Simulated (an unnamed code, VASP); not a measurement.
# One calculation of SiSn4, two programs

```
CELL_PARAMETERS angstrom
5.49071 0.00000 0.00000
0.00000 3.87789 0.00000
-0.08072 0.00000 6.24707
ATOMIC_POSITIONS crystal
Si 0.50000 0.50000 0.50000
Sn 0.74784 0.50000 0.11759
Sn 0.19463 0.00000 0.31189
Sn 0.80537 0.00000 0.68811
Sn 0.25216 0.50000 0.88241
```

Change from the starting cell: the structure that the rattled cell fell into.

Alike in both runs: task single point; functional PBE; k mesh 4 × 4 × 4; occupations gaussian, width 0.1 eV; no spin polarisation.

|  | VASP | unnamed code |
| --- | --- | --- |
| version | VASP 6.6.1 | unnamed code |
| potentials or method | VASP PAW PBE potentials, release 64 (Si, Sn_d) | scalar-relativistic, plane waves, PAW |
| plane-wave cutoff (eV) | 520 | 420 |
| valence electrons in the cell | 60 | 60 |

The unnamed code gave:

- gap on the k mesh at the Fermi level (eV): none
- pressure (GPa): -0.2
- traceless stress, the component that is largest in VASP (GPa): 0.68
- rms of the force components (eV/Å): 0.046

Which values does VASP return?

gap on the k mesh at the Fermi level (eV): none; pressure (GPa): -0.3; traceless stress, the component that is largest in VASP (GPa): 0.67; rms of the force components (eV/Å): 0.047.

Atom by atom the forces differ by 0.001 eV/Å (rms over components). A gap of «none» marks a metal or a gap that the smearing closes. The functional is the same, so the differences come from potentials, cutoffs and numerics.

The k mesh is coarse, so the values compare programs but aren't converged.

How long it took:

- unnamed code: 5.6 s of wall time on 1 thread of an Intel Xeon Platinum 8488C (Sapphire Rapids), started by `dft run input.yaml --threads 1 --pin off --max-ram 2560MiB --backend cpu --events-out ev --progress --plain --runs-dir out`.

Each time is that of a single run on a shared host, so it is rough. A run may also have computed things that aren't shown. The unnamed code was a development build.
